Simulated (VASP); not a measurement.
# WS2 (l.pb) in VASP: single point with LDA

Aim: the single point of WS2 (l.pb) with LDA.

All numbers are computed with VASP 6.6.1; they aren't measurements. Logs are shortened: lines on timing, memory, paths and dates and some standing lists are left out, and cuts for length are marked.

## Step 1: The cell of the first run

The cell holds a slab with vacuum, 3 atoms: a = 3.126 Å, b = 3.126 Å, c = 24.853 Å, α = 90.00°, β = 90.00°, γ = 120.00°.

## Step 2: Single point, LDA

File INCAR:

```
SYSTEM = WS2
PREC = Accurate
ENCUT = 400
EDIFF = 1E-6
ISMEAR = 0
SIGMA = 0.04
LREAL = .FALSE.
LASPH = .TRUE.
NELM = 120
ALGO = Normal
ISIF = 2
LWAVE = .FALSE.
LCHARG = .FALSE.
LDIPOL = .TRUE.
IDIPOL = 3
DIPOL = 0.5 0.5 0.653
GGA = CA
NBANDS = 20
GGA_COMPAT = .FALSE.
NELMDL = -8
```

File KPOINTS:

```
Automatic mesh
0
G
  12 12 1
  0 0 0
```

File POSCAR:

```
WS2
1.0
    3.1255540730      0.0000000000      0.0000000000
   -1.5627770365      2.7068092281      0.0000000000
    0.0000000000      0.0000000000     24.8531170573
S W
2 1
Direct
    0.3333333333      0.6666666667      0.5891377607
    0.3333333333      0.6666666667      0.7161258200
    1.0000000000      0.0000000000      0.6533863751
```

Potentials or basis: VASP PAW LDA potentials, release 64 (S, W_sv).

On the command line:

```console
$ cat potpaw_LDA.64/S/POTCAR potpaw_LDA.64/W_sv/POTCAR > POTCAR
$ mpirun -np 1 vasp_std > vasp.out
```

OUTCAR:

```text
SYSTEM = WS2
   PREC = Accurate
   ENCUT = 400
   EDIFF = 1E-6
   ISMEAR = 0
   LREAL = .FALSE.
   LASPH = .TRUE.
   NELM = 120
   ISIF = 2
   GGA = CA
   NELMDL = -8

 ion  position               nearest neighbor table
   1  0.333  0.667  0.589-   3 2.41   3 2.41   3 2.41
   2  0.333  0.667  0.716-   3 2.38   3 2.38   3 2.38
   3  0.000  0.000  0.653-   2 2.38   2 2.38   2 2.38   1 2.41   1 2.41   1 2.41

  LATTYP: Found a hexagonal cell.
 ALAT       =     3.1255540730
 C/A-ratio  =     7.9515876151

  Lattice vectors:

 A1 = (   3.1255540730,   0.0000000000,   0.0000000000)
 A2 = (  -1.5627770365,   2.7068092281,   0.0000000000)
 A3 = (   0.0000000000,   0.0000000000,  24.8531170573)

Analysis of symmetry for initial positions (statically):
=====================================================================
 Subroutine PRICEL returns:
 Original cell was already a primitive cell.

 Routine SETGRP: Setting up the symmetry group for a
 hexagonal supercell.

 Subroutine GETGRP returns: Found  6 space group operations
 (whereof  6 operations were pure point group operations)
 out of a pool of 24 trial point group operations.

The static configuration has the point symmetry C_3v.

Analysis of symmetry for dynamics (positions and initial velocities):
=====================================================================
 Subroutine PRICEL returns:
 Original cell was already a primitive cell.

 Routine SETGRP: Setting up the symmetry group for a
 hexagonal supercell.

 Subroutine GETGRP returns: Found  6 space group operations
 (whereof  6 operations were pure point group operations)
 out of a pool of 24 trial point group operations.

The dynamic configuration has the point symmetry C_3v.

 Subroutine INISYM returns: Found  6 space group operations
 (whereof  6 operations are pure point group operations),
 and found     1 'primitive' translations

----------------------------------------------------------------------------------------

                                     Primitive cell

  volume of cell :     210.2643

  direct lattice vectors                    reciprocal lattice vectors
     3.125554073  0.000000000  0.000000000     0.319943273  0.184719335  0.000000000
    -1.562777036  2.706809228  0.000000000     0.000000000  0.369438670  0.000000000
     0.000000000  0.000000000 24.853117057     0.000000000  0.000000000  0.040236402

  length of vectors
     3.125554073  3.125554073 24.853117057     0.369438670  0.369438670  0.040236402

  position of ions in fractional coordinates (direct lattice)
     0.333333333  0.666666667  0.589137761
     0.333333333  0.666666667  0.716125820
     0.000000000  0.000000000  0.653386375

  ion indices of the primitive-cell ions
   primitive index   ion index
                 1           1
                 2           2
                 3           3

----------------------------------------------------------------------------------------

 KPOINTS: Automatic mesh

Automatic generation of k-mesh.
 Grid dimensions read from file:
 generate k-points for:   12   12    1

 Generating k-lattice:

  Cartesian coordinates                     Fractional coordinates (reciprocal lattice)
     0.026661939  0.015393278  0.000000000     0.083333333  0.000000000  0.000000000
     0.000000000  0.030786556  0.000000000     0.000000000  0.083333333  0.000000000
     0.000000000  0.000000000  0.040236402     0.000000000  0.000000000  1.000000000

  Length of vectors
     0.030786556  0.030786556  0.040236402

  Shift w.r.t. Gamma in fractional coordinates (k-lattice)
     0.000000000  0.000000000  0.000000000

 Subroutine IBZKPT returns following result:
 ===========================================

 Found     19 irreducible k-points:

 Following reciprocal coordinates:
            Coordinates               Weight
  0.000000  0.000000  0.000000      1.000000
  0.083333 -0.000000  0.000000      6.000000
  0.166667 -0.000000  0.000000      6.000000
  0.250000 -0.000000  0.000000      6.000000
  0.333333 -0.000000  0.000000      6.000000
  0.416667 -0.000000  0.000000      6.000000
[... 11 lines left out ...]
  0.333333  0.250000  0.000000     12.000000
  0.333333  0.333333  0.000000      2.000000
   k-points           NKPTS =     19   k-points in BZ     NKDIM =     19   number of bands    NBANDS=     20
   number of dos      NEDOS =    301   number of ions     NIONS =      3
   total plane-waves  NPLWV =  64800
   dimension x,y,z NGX =    20 NGY =   20 NGZ =  162
   dimension x,y,z NGXF=    40 NGYF=   40 NGZF=  324
   ions per type =               2   1
   NGX,Y,Z   is equivalent  to a cutoff of  10.64, 10.64, 10.84 a.u.
   NGXF,Y,Z  is equivalent  to a cutoff of  21.28, 21.28, 21.67 a.u.
 SYSTEM =  WS2
   PREC   = accura    normal or accurate (medium, high low for compatibility)
   ISTART =      0    job   : 0-new  1-cont  2-samecut
   ICHARG =      2    charge: 1-file 2-atom 10-const
   ISPIN  =      1    spin polarized calculation?
   LNONCOLLINEAR =      F non collinear calculations
   LSORBIT =      F    spin-orbit coupling
   LASPH  =      T    aspherical Exc in radial PAW
   ENCUT  =  400.0 eV  29.40 Ry    5.42 a.u.   5.10  5.10 40.53*2*pi/ulx,y,z
   NELM   =    120;   NELMIN=  2; NELMDL= -8     # of ELM steps
   EDIFF  = 0.1E-05   stopping-criterion for ELM
   LREAL  =      F    real-space projection
   EDIFFG = 0.1E-04   stopping-criterion for IOM
   NSW    =      0    number of steps for IOM
   IBRION =     -1    ionic relax: 0-MD 1-quasi-New 2-CG
   NFREE  =      0    steps in history (QN), initial steepest desc. (CG)
   ISIF   =      2    stress and relaxation
   ISYM   =      2    0-nonsym 1-usesym 2-fastsym
   POTIM  = 0.5000    time-step for ionic-motion
   TEBEG  =    0.0;   TEEND  =   0.0 temperature during run
   PSTRESS=    0.0 pullay stress
   NELECT =      26.0000    total number of electrons
   NUPDOWN=      -1.0000    fix difference up-down
   EMIN   =  10.00;   EMAX   =-10.00  energy-range for DOS
   EFERMI =   0.00;   METHOD = LEGACY
   ISMEAR =     0;   SIGMA  =   0.04  broadening in eV -4-tet -1-fermi 0-gaus
   EFERMI_NEDOS =   21; number of points for ismear=-14 and -15
   IALGO  =     38    algorithm
   IMIX   =      4    mixing-type and parameters
     AMIX     =   0.40;   BMIX     =  1.00
     AMIX_MAG =   1.60;   BMIX_MAG =  1.00
  volume/ion in A,a.u.               =      70.09       472.98
  Fermi-wavevector in a.u.,A,eV,Ry     =   0.815600  1.541261  9.050650  0.665204
  Thomas-Fermi vector in A             =   1.925718
   LORBIT       =      0    0 simple, 1 ext, 2 COOP (PROOUT), +10 PAW based schemes
   GGA     = CA    functional components
   LHFCALC =     F    Hartree Fock is set to
   AEXX    =    0.0000 exact exchange contribution
   IVDW    =     0    specifies the selected vdW correction
   LEPSILON=     F    determine dielectric tensor
   LRPA    =     F    only Hartree local field effects (RPA)
 non-spin polarized calculation
 Gauss-broadening in eV      SIGMA  =   0.04
  energy-cutoff  :      400.00
  volume of cell :      210.26
 maximum number of plane-waves:      3861
   NGX = 11   NGY = 11   NGZ = 81

 dipolmoment           0.000000      0.000000     -0.001108 electrons x Angstroem

 number of electron      26.0000008 magnetization

 dipolmoment           0.000000      0.000000      0.001045 electrons x Angstroem

 Free energy of the ion-electron system (eV)
  ---------------------------------------------------
  ext. energy  EPLUGINS =         0.00000000
  ---------------------------------------------------
  free energy    TOTEN  =       -26.14096737 eV

  energy without entropy =      -26.14096737  energy(sigma->0) =      -26.14096737

 E-fermi :  -2.3105     XC(G=0):  -3.2415

 val. band max:       -2.7222051413   @ k =   0.3333   0.3333   0.0000
 cond. band min:      -0.7727974337   @ k =   0.1667   0.1667   0.0000
 fundamental gap:      1.9494077076
 Fermi energy:        -2.3104983551

 k-point     1 :       0.0000    0.0000    0.0000
  band No.  band energies     occupation
      1     -76.1961      2.00000
      2     -40.7511      2.00000
      3     -40.5235      2.00000
      4     -40.5235      2.00000
      5     -17.5694      2.00000
      6     -15.9011      2.00000
[... 12 lines left out ...]
     19       2.8035      0.00000
     20       3.1035      0.00000

 k-point     2 :       0.0833   -0.0000    0.0000
  band No.  band energies     occupation
      1     -76.1946      2.00000
      2     -40.7460      2.00000
      3     -40.5518      2.00000
      4     -40.5300      2.00000
      5     -17.4456      2.00000
      6     -15.8545      2.00000
[... 12 lines left out ...]
     19       2.9470      0.00000
     20       3.3967      0.00000

 k-point     3 :       0.1667   -0.0000    0.0000
  band No.  band energies     occupation
      1     -76.1905      2.00000
      2     -40.7320      2.00000
      3     -40.6284      2.00000
      4     -40.5478      2.00000
      5     -17.0926      2.00000
      6     -15.7220      2.00000
[... 12 lines left out ...]
     19       3.3590      0.00000
     20       3.8847      0.00000

 k-point     4 :       0.2500   -0.0000    0.0000
  band No.  band energies     occupation
      1     -76.1848      2.00000
      2     -40.7317      2.00000
      3     -40.7128      2.00000
      4     -40.5720      2.00000
      5     -16.5660      2.00000
      6     -15.5262      2.00000
[... 12 lines left out ...]
     19       3.9762      0.00000
     20       4.5499      0.00000

 k-point     5 :       0.3333   -0.0000    0.0000
  band No.  band energies     occupation
      1     -76.1792      2.00000
      2     -40.8330      2.00000
      3     -40.6936      2.00000
      4     -40.5961      2.00000
      5     -15.9651      2.00000
      6     -15.3088      2.00000
[... 12 lines left out ...]
     19       4.5513      0.00000
     20       4.7806      0.00000

 k-point     6 :       0.4167   -0.0000    0.0000
  band No.  band energies     occupation
      1     -76.1751      2.00000
      2     -40.9061      2.00000
      3     -40.6794      2.00000
      4     -40.6137      2.00000
      5     -15.4528      2.00000
      6     -15.1298      2.00000
[... 12 lines left out ...]
     19       4.7648      0.00000
     20       4.9727      0.00000

 k-point     7 :       0.5000   -0.0000    0.0000
  band No.  band energies     occupation
      1     -76.1736      2.00000
      2     -40.9327      2.00000
      3     -40.6743      2.00000
      4     -40.6201      2.00000
      5     -15.2458      2.00000
      6     -15.0554      2.00000
[... 12 lines left out ...]
     19       4.8828      0.00000
     20       5.1908      0.00000
[... 162 lines left out ...]
 k-point    15 :       0.3333    0.1667    0.0000
  band No.  band energies     occupation
      1     -76.1736      2.00000
      2     -40.8817      2.00000
      3     -40.6743      2.00000
      4     -40.6734      2.00000
      5     -15.2703      2.00000
      6     -15.0353      2.00000
[... 12 lines left out ...]
     19       5.6082      0.00000
     20       5.7943      0.00000

 k-point    16 :       0.4167    0.1667    0.0000
  band No.  band energies     occupation
      1     -76.1723      2.00000
      2     -40.8994      2.00000
      3     -40.6846      2.00000
      4     -40.6698      2.00000
      5     -15.0926      2.00000
      6     -14.9581      2.00000
[... 12 lines left out ...]
     19       6.0194      0.00000
     20       6.4799      0.00000

 k-point    17 :       0.2500    0.2500    0.0000
  band No.  band energies     occupation
      1     -76.1736      2.00000
      2     -40.8575      2.00000
      3     -40.6984      2.00000
      4     -40.6743      2.00000
      5     -15.2785      2.00000
      6     -15.0283      2.00000
[... 12 lines left out ...]
     19       5.4313      0.00000
     20       5.8269      0.00000

 k-point    18 :       0.3333    0.2500    0.0000
  band No.  band energies     occupation
      1     -76.1715      2.00000
      2     -40.8622      2.00000
      3     -40.7398      2.00000
      4     -40.6672      2.00000
      5     -15.0073      2.00000
      6     -14.8950      2.00000
[... 12 lines left out ...]
     19       5.1503      0.00000
     20       6.4020      0.00000

 k-point    19 :       0.3333    0.3333    0.0000
  band No.  band energies     occupation
      1     -76.1708      2.00000
      2     -40.8290      2.00000
      3     -40.7902      2.00000
      4     -40.6647      2.00000
      5     -14.9229      2.00000
      6     -14.8244      2.00000
[... 12 lines left out ...]
     19       4.5378      0.00000
     20       6.5618      0.00000

------------------------ aborting loop because EDIFF is reached ----------------------------------------

 vacuum level on the upper side and lower side of the slab       (xc-potential included)         0.003        -0.019

  FORCE on cell =-STRESS in cart. coord.  units (eV):
  Direction    XX          YY          ZZ          XY          YZ          ZX
  --------------------------------------------------------------------------------------
  -------------------------------------------------------------------------------------
  Total       -0.2746803     -0.2746803     -0.9983389     -0.0000000      0.0000000     -0.0000000
  in kB       -2.0930164     -2.0930164     -7.6071684     -0.0000000      0.0000000     -0.0000000
  external PRESSURE =      -3.9310671 kB  Pullay stress =       0.0000000 kB

 VOLUME and BASIS-vectors are now :
 -----------------------------------------------------------------------------
  energy-cutoff  :      400.00
  volume of cell :      210.26
      direct lattice vectors                 reciprocal lattice vectors
     3.125554073  0.000000000  0.000000000     0.319943273  0.184719335  0.000000000
    -1.562777036  2.706809228  0.000000000     0.000000000  0.369438670  0.000000000
     0.000000000  0.000000000 24.853117057     0.000000000  0.000000000  0.040236402

 POSITION                                       TOTAL-FORCE (eV/Angst)
 -----------------------------------------------------------------------------------
     -0.00000      1.80454     14.64191         0.000000      0.000000      0.613574
     -0.00000      1.80454     17.79796        -0.000000      0.000000      0.005315
      0.00000      0.00000     16.23869         0.000000     -0.000000     -0.618889
 -----------------------------------------------------------------------------------
    total drift:                               -0.000001      0.000000      0.000880

  FREE ENERGIE OF THE ION-ELECTRON SYSTEM (eV)
  ---------------------------------------------------
  free  energy   TOTEN  =       -26.1409673670 eV

  energy  without entropy=      -26.1409673670  energy(sigma->0) =      -26.14096737

 vacuum level on the upper side and lower side of the slab         3.188         3.166
```

Run time: 1.9 min. Hardware: 1 thread of Intel Xeon 8259CL, shared host; peak memory 0.22 GiB.

Results:

```
Free energy            : -26.1410 eV
Largest force          : 0.619 eV/Å
Band gap on the k mesh : 1.95 eV, indirect (least direct gap 2.04 eV)
```

Forces in eV/Å, atoms in the order of the input:
```
S    0.000  0.000  0.614
S    0.000  0.000  0.005
W    0.000  0.000 -0.619
```

Caveat: spin-orbit coupling is left out, which moves the levels of the heavy elements.
